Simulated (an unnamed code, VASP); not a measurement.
Two plane-wave programs on BaTe

```xyz
2
Lattice="4.2625 0.0000 0.0000 0.0000 4.2625 0.0000 0.0000 0.0000 4.2625" Properties=species:S:1:pos:R:3 pbc="T T T"
Ba    0.0000    0.0000    0.0000
Te    2.1168    2.1168    2.1168
```

Change from the starting cell: all Te atoms moved +0.025 Å, as atom 2 towards its neighbour atom 1 (Ba) at 3.691 Å.

Alike in both runs: task single point; functional PBEsol; k mesh 6 × 6 × 6; occupations gaussian, width 0.05 eV; no spin polarisation.

|  | VASP | unnamed code |
| --- | --- | --- |
| version | VASP 6.6.1 | unnamed code |
| potentials or method | VASP PAW PBE potentials, release 64 (Ba_sv, Te) | scalar-relativistic, plane waves, PAW |
| plane-wave cutoff (eV) | 520 | 420 |
| valence electrons in the cell | 16 | 26 |

```csv
,VASP,unnamed code,unnamed code less VASP
gap on the k mesh at the Fermi level (eV),0.71,0.81,+0.101
least direct gap on the mesh (eV),0.89,0.99,+0.100
pressure (GPa),-1.7,-2.2,-0.47
rms of the force components (eV/Å),0.011,0.010,-0.0010
```

VASP's potentials were made for PBE, not for PBEsol. Atom by atom the forces differ by 0.001 eV/Å (rms over components). The functional is the same, so the differences come from potentials, cutoffs and numerics. VASP's potentials hold 16 valence electrons a cell and the unnamed code's 26, so a difference there can come from the potentials and not from the codes.

Neither program's run includes spin-orbit coupling.
